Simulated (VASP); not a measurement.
# In in VASP: relaxation of the atoms with PBE

Aim: the relaxation of the atoms of In with PBE.

Program: VASP 6.6.1. These are calculated values, not measurements. Logs are shortened: lines on timing, memory, paths and dates and some standing lists are left out, and cuts for length are marked.

## 1. The cell of the first run

The cell holds a slab with vacuum, 5 atoms: a = 3.378 Å, b = 3.378 Å, c = 29.199 Å, α = 90.00°, β = 90.00°, γ = 85.82°.

## 2. Relaxation of the atoms, PBE

Contents of INCAR:

```
PREC     = Accurate       # precision mode
ENCUT    = 450            # plane-wave cutoff, eV
EDIFF    = 1E-7           # SCF threshold, eV
ISMEAR   = 0              # smearing method
SIGMA    = 0.1            # smearing width, eV
LREAL    = False          # projectors in reciprocal space
LASPH    = True           # aspherical terms in the spheres
NELM     = 120            # most SCF steps
ALGO     = Normal         # electronic algorithm
ISIF     = 2              # what is computed and relaxed
LWAVE    = False          # write WAVECAR
LCHARG   = False          # write CHGCAR
LDIPOL   = True         
IDIPOL   = 3            
DIPOL    = 0.5 0.5 0.500
GGA      = PE             # functional
IBRION   = 2              # ionic algorithm
NSW      = 60             # ionic steps
EDIFFG   = -0.04          # ionic threshold
GGA_COMPAT= False        
NELMIN   = 4            
NELMDL   = -8           
KPAR     = 4
```

Contents of KPOINTS:

```
Automatic mesh
0
Gamma
  8 8 1
```

Contents of POSCAR:

```
In
1.0
    3.3777442500      0.0000000000      0.0000000000
    0.2462297000      3.3687575100      0.0000000000
    0.0000000000      0.0000000000     29.1988937220
In
5
Selective dynamics
Direct
    0.5000000000      0.5000000000      0.3424787287  F F F
    0.0000000000      0.0000000000      0.4212393690  F F F
    0.5000000000      0.5000000000      0.5000000000  T T T
    0.0000000000      0.0000000000      0.5787606310  T T T
    0.5000000000      0.5000000000      0.6575212713  T T T
```

Potentials or basis: VASP PAW PBE potentials, release 64 (In_d).

Started as:

```bash
> cat potpaw_PBE.64/In_d/POTCAR > POTCAR
> mpirun -np 4 vasp_std > vasp.out
```

OUTCAR:

```text
PREC = Accurate
   ENCUT = 450
   EDIFF = 1E-7
   ISMEAR = 0
   LREAL = False
   LASPH = True
   NELM = 120
   ISIF = 2
   GGA = PE
   IBRION = 2
   NSW = 60
   EDIFFG = -0.04
   NELMIN = 4
   NELMDL = -8

 ion  position               nearest neighbor table
   1  0.500  0.500  0.342-   2 3.25   2 3.25   2 3.38   2 3.38
   2  0.000  0.000  0.421-   3 3.25   3 3.25   1 3.25   1 3.25   3 3.38   3 3.38   1 3.38   1 3.38

   3  0.500  0.500  0.500-   2 3.25   4 3.25   2 3.25   4 3.25   2 3.38   4 3.38   2 3.38   4 3.38

   4  0.000  0.000  0.579-   3 3.25   3 3.25   5 3.25   5 3.25   3 3.38   3 3.38   5 3.38   5 3.38

   5  0.500  0.500  0.658-   4 3.25   4 3.25   4 3.38   4 3.38

  LATTYP: Found a base centered orthorhombic cell.
 ALAT       =     4.5994467643
 B/A-ratio  =     1.0757598136
 C/A-ratio  =     6.3483490989

  Lattice vectors:

 A1 = (  -0.2462297000,  -3.3687575100,   0.0000000000)
 A2 = (   3.3777442500,   0.0000000000,   0.0000000000)
 A3 = (   0.0000000000,   0.0000000000,  29.1988937220)

Analysis of symmetry for initial positions (statically):
=====================================================================
 Subroutine PRICEL returns:
 Original cell was already a primitive cell.

 Routine SETGRP: Setting up the symmetry group for a
 base centered orthorhombic supercell.

 Subroutine GETGRP returns: Found  8 space group operations
 (whereof  8 operations were pure point group operations)
 out of a pool of  8 trial point group operations.

The static configuration has the point symmetry D_2h.

Analysis of symmetry for dynamics (positions and initial velocities):
=====================================================================
 Subroutine PRICEL returns:
 Original cell was already a primitive cell.

 Routine SETGRP: Setting up the symmetry group for a
 base centered orthorhombic supercell.

 Subroutine GETGRP returns: Found  8 space group operations
 (whereof  8 operations were pure point group operations)
 out of a pool of  8 trial point group operations.

The dynamic configuration has the point symmetry D_2h.

Analysis of constrained symmetry for selective dynamics:
=====================================================================
 Subroutine PRICEL returns:
 Original cell was already a primitive cell.

 Routine SETGRP: Setting up the symmetry group for a
 base centered orthorhombic supercell.

 Subroutine GETGRP returns: Found  4 space group operations
 (whereof  4 operations were pure point group operations)
 out of a pool of  8 trial point group operations.

The constrained configuration has the point symmetry C_2v.

 Subroutine INISYM returns: Found  4 space group operations
 (whereof  4 operations are pure point group operations),
 and found     1 'primitive' translations

----------------------------------------------------------------------------------------

                                     Primitive cell

  volume of cell :     332.2484

  direct lattice vectors                    reciprocal lattice vectors
     3.377744250  0.000000000  0.000000000     0.296055570 -0.021639336  0.000000000
     0.246229700  3.368757510  0.000000000     0.000000000  0.296845349  0.000000000
     0.000000000  0.000000000 29.198893722     0.000000000  0.000000000  0.034247873

  length of vectors
     3.377744250  3.377744251 29.198893722     0.296845349  0.296845349  0.034247873

  position of ions in fractional coordinates (direct lattice)
     0.500000000  0.500000000  0.342478729
     0.000000000  0.000000000  0.421239369
     0.500000000  0.500000000  0.500000000
     0.000000000  0.000000000  0.578760631
     0.500000000  0.500000000  0.657521271
[... 67 lines left out ...]
   PREC   = accura    normal or accurate (medium, high low for compatibility)
   ISTART =      0    job   : 0-new  1-cont  2-samecut
   ICHARG =      2    charge: 1-file 2-atom 10-const
   ISPIN  =      1    spin polarized calculation?
   LNONCOLLINEAR =      F non collinear calculations
   LSORBIT =      F    spin-orbit coupling
   LASPH  =      T    aspherical Exc in radial PAW
   ENCUT  =  450.0 eV  33.07 Ry    5.75 a.u.   5.84  5.84 50.50*2*pi/ulx,y,z
   NELM   =    120;   NELMIN=  4; NELMDL= -8     # of ELM steps
   EDIFF  = 0.1E-06   stopping-criterion for ELM
   LREAL  =      F    real-space projection
   EDIFFG = -.4E-01   stopping-criterion for IOM
   NSW    =     60    number of steps for IOM
   IBRION =      2    ionic relax: 0-MD 1-quasi-New 2-CG
   NFREE  =      1    steps in history (QN), initial steepest desc. (CG)
   ISIF   =      2    stress and relaxation
   ISYM   =      2    0-nonsym 1-usesym 2-fastsym
   POTIM  = 0.5000    time-step for ionic-motion
   TEBEG  =    0.0;   TEEND  =   0.0 temperature during run
   PSTRESS=    0.0 pullay stress
   NELECT =      65.0000    total number of electrons
   NUPDOWN=      -1.0000    fix difference up-down
   EMIN   =  10.00;   EMAX   =-10.00  energy-range for DOS
   EFERMI =   0.00;   METHOD = LEGACY
   ISMEAR =     0;   SIGMA  =   0.10  broadening in eV -4-tet -1-fermi 0-gaus
   EFERMI_NEDOS =   21; number of points for ismear=-14 and -15
   IALGO  =     38    algorithm
   IMIX   =      4    mixing-type and parameters
     AMIX     =   0.40;   BMIX     =  1.00
     AMIX_MAG =   1.60;   BMIX_MAG =  1.00
  volume/ion in A,a.u.               =      66.45       448.42
  Fermi-wavevector in a.u.,A,eV,Ry     =   0.950368  1.795934 12.288764  0.903199
  Thomas-Fermi vector in A             =   2.078738
   LORBIT       =      0    0 simple, 1 ext, 2 COOP (PROOUT), +10 PAW based schemes
   GGA     = PE    functional components
   LHFCALC =     F    Hartree Fock is set to
   AEXX    =    0.0000 exact exchange contribution
   IVDW    =     0    specifies the selected vdW correction
   LEPSILON=     F    determine dielectric tensor
   LRPA    =     F    only Hartree local field effects (RPA)
 conjugate gradient relaxation of ions
 non-spin polarized calculation
 Gauss-broadening in eV      SIGMA  =   0.10
  energy-cutoff  :      450.00
  volume of cell :      332.25
 maximum number of plane-waves:      7248
   NGX = 11   NGY = 11   NGZ =101

--------------------------------------- Ionic step        1  -------------------------------------------

 number of electron      65.0000038 magnetization

 Free energy of the ion-electron system (eV)
  ---------------------------------------------------
  ext. energy  EPLUGINS =         0.00000000
  ---------------------------------------------------
  free energy    TOTEN  =       -12.28790849 eV

  energy without entropy =      -12.27449750  energy(sigma->0) =      -12.28120300

------------------------ aborting loop because EDIFF is reached ----------------------------------------

  FORCE on cell =-STRESS in cart. coord.  units (eV):
  Direction    XX          YY          ZZ          XY          YZ          ZX
  --------------------------------------------------------------------------------------
  -------------------------------------------------------------------------------------
  Total       -0.3033958     -0.3526514      1.1541891      0.3369420      0.0000000      0.0000000
  in kB       -1.4630434     -1.7005652      5.5657622      1.6248111      0.0000000      0.0000000
  external PRESSURE =       0.8007179 kB  Pullay stress =       0.0000000 kB
[... 98 lines left out ...]
  FREE ENERGIE OF THE ION-ELECTRON SYSTEM (eV)
  ---------------------------------------------------
  free  energy   TOTEN  =       -12.2913669924 eV

  energy  without entropy=      -12.2780901182  energy(sigma->0) =      -12.28472856

[... ionic steps 4 to 9 ...]

--------------------------------------- Ionic step       10  -------------------------------------------

 number of electron      65.0000042 magnetization

------------------------ aborting loop because EDIFF is reached ----------------------------------------
[... 36 lines left out ...]
 number of electron      65.0000045 magnetization

------------------------ aborting loop because EDIFF is reached ----------------------------------------

 vacuum level on the upper side and lower side of the slab       (xc-potential included)        -0.135        -0.086

  FORCE on cell =-STRESS in cart. coord.  units (eV):
  Direction    XX          YY          ZZ          XY          YZ          ZX
  --------------------------------------------------------------------------------------
  -------------------------------------------------------------------------------------
  Total       -0.9948143     -0.9940192      0.4994975     -0.0054391      0.0000000      0.0000000
  in kB       -4.7972208     -4.7933866      2.4086904     -0.0262285      0.0000000      0.0000000
  external PRESSURE =      -2.3939723 kB  Pullay stress =       0.0000000 kB
[... 20 lines left out ...]
  FREE ENERGIE OF THE ION-ELECTRON SYSTEM (eV)
  ---------------------------------------------------
  free  energy   TOTEN  =       -12.3032407319 eV

  energy  without entropy=      -12.2911429817  energy(sigma->0) =      -12.29719186

 dipolmoment           0.000000      0.000000      0.000098 electrons x Angstroem

--------------------------------------- Ionic step       12  -------------------------------------------

 number of electron      65.0000051 magnetization

 dipolmoment           0.000000      0.000000     -0.003317 electrons x Angstroem

 Free energy of the ion-electron system (eV)
  ---------------------------------------------------
  ext. energy  EPLUGINS =         0.00000000
  ---------------------------------------------------
  free energy    TOTEN  =       -12.30443331 eV

  energy without entropy =      -12.29267761  energy(sigma->0) =      -12.29855546

 E-fermi :   0.6082     XC(G=0):  -4.6728

 val. band max:        0.6063391234   @ k =  -0.2500   0.2500   0.0000
 cond. band min:       0.6840964437   @ k =  -0.2500   0.2500   0.0000
 fundamental gap:      0.0777573203
 Fermi energy:         0.6081734619

 k-point     1 :       0.0000    0.0000    0.0000
  band No.  band energies     occupation
      1     -14.1539      2.00000
      2     -14.1272      2.00000
      3     -14.0749      2.00000
      4     -14.0540      2.00000
      5     -14.0378      2.00000
      6     -14.0191      2.00000
[... 871 lines left out ...]
     38       2.5223      0.00000
     39       2.5853      0.00000

------------------------ aborting loop because EDIFF is reached ----------------------------------------

 vacuum level on the upper side and lower side of the slab       (xc-potential included)        -0.041         0.018

  FORCE on cell =-STRESS in cart. coord.  units (eV):
  Direction    XX          YY          ZZ          XY          YZ          ZX
  --------------------------------------------------------------------------------------
  -------------------------------------------------------------------------------------
  Total       -1.0084974     -1.0043300      0.4381367     -0.0285083      0.0000000      0.0000000
  in kB       -4.8632038     -4.8431074      2.1127945     -0.1374734      0.0000000      0.0000000
  external PRESSURE =      -2.5311722 kB  Pullay stress =       0.0000000 kB
[... 20 lines left out ...]
  FREE ENERGIE OF THE ION-ELECTRON SYSTEM (eV)
  ---------------------------------------------------
  free  energy   TOTEN  =       -12.3044333055 eV

  energy  without entropy=      -12.2926776054  energy(sigma->0) =      -12.29855546

 reached required accuracy - stopping structural energy minimisation

 vacuum level on the upper side and lower side of the slab         4.468         4.530
```

Run time: 20 min. Hardware: 4 MPI ranks of Oxide Virtual Turin-like, shared host; peak memory 0.43 GiB.

What came out:

```
Free energy               : -12.3044 eV
Energy gained by relaxing : 3.3 meV/atom
Ionic steps               : 12
Band gap on the k mesh    : zero (an odd number of electrons rules out a gap without spin polarisation)
```

The path:
```csv
step,energy change (eV),largest force on free atoms (eV/Å),pressure (GPa)
1,0.0000,0.1467,0.08
2,-0.0011,0.1321,0.08
3,-0.0035,0.0915,0.03
4,-0.0049,0.1122,-0.07
5,-0.0064,0.0989,-0.05
6,-0.0086,0.0692,-0.10
7,-0.0070,0.1580,-0.20
8,-0.0089,0.0839,-0.13
9,-0.0111,0.0724,-0.14
10,-0.0149,0.0419,-0.16
11,-0.0153,0.0597,-0.24
12,-0.0165,0.0326,-0.25
```

Final structure:
```yaml
crystal:
  lattice:
    - [3.37774, 0.00000, 0.00000]
    - [0.24623, 3.36876, 0.00000]
    - [0.00000, 0.00000, 29.19889]
  atoms:
    - { symbol: In, position: [0.50000, 0.50000, 0.34248] }
    - { symbol: In, position: [0.00000, 0.00000, 0.42124] }
    - { symbol: In, position: [0.50000, 0.50000, 0.50337] }
    - { symbol: In, position: [0.00000, 0.00000, 0.58459] }
    - { symbol: In, position: [0.50000, 0.50000, 0.66624] }
```

Levels at points of the mesh, in eV from the Fermi level:
```tsv
k point	band 29	band 30	band 31	band 32	band 33	band 34	band 35	band 36	band 37	band 38
(0.00, 0.00, 0.00)	-5.57	-3.62	-1.39	0.95	2.91	3.62	4.05	4.28	4.34	4.45
(0.50, 0.00, 0.00)	-4.84	-4.16	-2.81	-2.04	-1.36	-0.29	0.58	1.97	3.06	4.04
(0.50, 0.50, 0.00)	-1.65	-1.46	-1.46	-1.45	-1.39	-0.72	-0.20	0.55	1.33	1.91
```

Caveat: spin-orbit coupling is left out, which moves the levels of the heavy elements.

The gap in the log of VASP goes by the Fermi energy; the results here count the filled bands.